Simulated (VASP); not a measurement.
Wanted: the native input for a VASP 6.6.1 run.

```
Task                   : single point
Functional             : PBE
Potentials or basis    : VASP PAW PBE potentials, release 64 (Nd, Al, Se)
Cutoff                 : 690 eV
k mesh                 : 4 × 4 × 4
Occupations            : gaussian, width 0.1 eV
Spin                   : no spin polarisation
Dipole correction      : no
Second try             : not_converged
Further INCAR settings : ALGO = All; EDIFF = 1e-06; NBANDS = 34
```

The structure of Nd2AlSe3 lies in POSCAR:

```
Nd2AlSe3
1.0
    4.9085394400      0.0000000000      0.0000000000
    0.0000000000      4.9085394400      0.0000000000
    0.0000000000      0.0000000000      6.3422675700
Nd Al Se
2 1 3
Direct
    0.0000000000      0.0000000000      0.7410854200
    0.0000000000      0.0000000000      0.2589145800
    0.5000000000      0.5000000000      0.5000000000
    0.0000000000      0.5000000000      0.5000000000
    0.5000000000      0.0000000000      0.5000000000
    0.5000000000      0.5000000000      0.0000000000
```

The cell was generated, and may not be a known phase.

The input as run:

INCAR

```
SYSTEM = Nd2AlSe3
ALGO = All
EDIFF = 1E-6
ENCUT = 690
GGA = PE
GGA_COMPAT = .FALSE.
ISEARCH = 1
ISIF = 2
ISMEAR = 0
KPAR = 4
LASPH = .TRUE.
LCHARG = .TRUE.
LMAXMIX = 6
LREAL = .FALSE.
LVHAR = .TRUE.
LWAVE = .FALSE.
NBANDS = 34
NELM = 300
PREC = Accurate
SIGMA = 0.1
```

KPOINTS

```
k-points
0
G
  4 4 4
  0 0 0
```

Potentials or basis: VASP PAW PBE potentials, release 64 (Nd, Al, Se).

The run is started by

```console
$ cat potpaw_PBE.64/Nd/POTCAR potpaw_PBE.64/Al/POTCAR potpaw_PBE.64/Se/POTCAR > POTCAR
$ mpirun -np 4 vasp_std > vasp.out
```

It gave:

```yaml
Pressure: 2.6 GPa
Largest_force: 1.009 eV/Å
Band_gap_on_the_k_mesh: zero (an odd number of electrons rules out a gap without spin polarisation)
```

Caveat: spin-orbit coupling is left out, which moves the levels of the heavy elements; an odd number of electrons without spin polarisation forces a metal; a magnetic or distorted state may lie lower; the run has no spin polarisation; semilocal functionals describe open f shells poorly, which spoils levels, moments and volumes.

It took 7.5 min on 4 MPI ranks on Intel(R) Xeon(R) Platinum 8488C (Sapphire Rapids), on a shared host, peak memory 0.5 GiB a rank.
